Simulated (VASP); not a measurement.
Here is a VASP 6.6.1 calculation.

File INCAR:

```
ALGO = Normal
EDIFF = 1E-7
EDIFFG = -0.04
ENCUT = 500
GGA = PS
GGA_COMPAT = False
IBRION = 2
ISIF = 4
ISMEAR = 0
LASPH = True
LCHARG = False
LREAL = False
LWAVE = False
NELM = 120
NELMIN = 4
NSW = 60
PREC = Accurate
SIGMA = 0.05
```

KPOINTS

```
k-points
0
Gamma
  4 4 4
```

Contents of POSCAR:

```
RaSi2
1.0
    4.1909703921      0.0000000000      0.0000000000
   -2.0954851961      3.6294868261      0.0000000000
    0.0000000000      0.0000000000      5.1527228746
Ra Si
1 2
Direct
    0.0000000000      0.0000000000      0.0000000000
    0.3333333333      0.6666666667      0.5000000000
    0.6666666667      0.3333333333      0.5000000000
```

Potentials or basis: VASP PAW PBE potentials, release 64 (Ra_sv, Si).

Run with:

```console
$ cat potpaw_PBE.64/Ra_sv/POTCAR potpaw_PBE.64/Si/POTCAR > POTCAR
$ mpirun -np 1 vasp_std > vasp.out
```

Question: Estimate the band gap on the k mesh.

Answer: Zero (bands 9 and 10 overlap by 0.81 eV).

Final structure:
```yaml
crystal:
  lattice:
    - [4.19097, 0.00000, 0.00000]
    - [-2.09549, 3.62949, 0.00000]
    - [0.00000, 0.00000, 5.15272]
  atoms:
    - { symbol: Ra, position: [0.00000, 0.00000, 0.00000] }
    - { symbol: Si, position: [0.33333, 0.66667, 0.50000] }
    - { symbol: Si, position: [0.66667, 0.33333, 0.50000] }
```

Caveat: the k points lie up to 0.43 Å⁻¹ apart in the final cell, too coarse for converged energies and pressures of a metal; spin-orbit coupling is left out, which moves the levels of the heavy elements.

The PBEsol cell relaxation behind this (3 atoms in its input) took 10 s on one MPI rank of Intel Xeon Platinum 8559C (Emerald Rapids). The host was shared with other jobs, which can slow a run.
